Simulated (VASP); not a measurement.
Here is a VASP 6.6.1 calculation.

The input INCAR:

```
SYSTEM = BN
ALGO = Normal ; EDIFF = 1E-6
ENCUT = 600 ; GGA = PE
GGA_COMPAT = .False. ; ISIF = 2
ISMEAR = 0 ; LASPH = .True.
LCHARG = .False. ; LREAL = Auto
LWAVE = .False. ; NBANDS = 546
NCORE = 4 ; NELM = 120
PREC = Accurate ; SIGMA = 0.01
```

File KPOINTS:

```
k-points
0
Gamma
  1 1 1
  0 0 0
```

File POSCAR:

```
BN
1.0
   10.8723311531      0.0000000000      0.0000000000
    0.0000000000      0.0000000000    -10.8723311531
    0.0000000000     10.8723311531      0.0000000000
B N
108 108
Direct
    0.0000000000      0.0000000000      0.0000000000
    0.0000000000      0.1666666667      0.1666666667
    0.1666666667      0.0000000000      0.1666666667
    0.1666666667      0.1666666667      0.0000000000
    0.0000000000      0.0000000000      0.3333333333
    0.0000000000      0.1666666667      0.5000000000
[... 208 lines left out ...]
    0.9166666667      0.7500000000      0.7500000000
    0.9166666667      0.9166666667      0.9166666667
```

Potentials or basis: VASP PAW PBE potentials, release 64 (B, N).

Run with:

```sh
$ cat potpaw_PBE.64/B/POTCAR potpaw_PBE.64/N/POTCAR > POTCAR
$ mpirun -np 4 vasp_gam > vasp.out
```

Problem. Predict the pressure.

Solution. 0.2 GPa.

Problem. Estimate the band gap on the k mesh.

Solution. 4.45 eV.

Caveat: the k points lie up to 0.58 Å⁻¹ apart; an odd mesh through Γ misses points on the zone boundary, where band edges can lie.

The PBE single point behind this (216 atoms in its input) took 4.2 min (wall time) on 4 MPI ranks of AMD EPYC 7R43 (Zen 3). The host was shared with other jobs, which can slow a run.
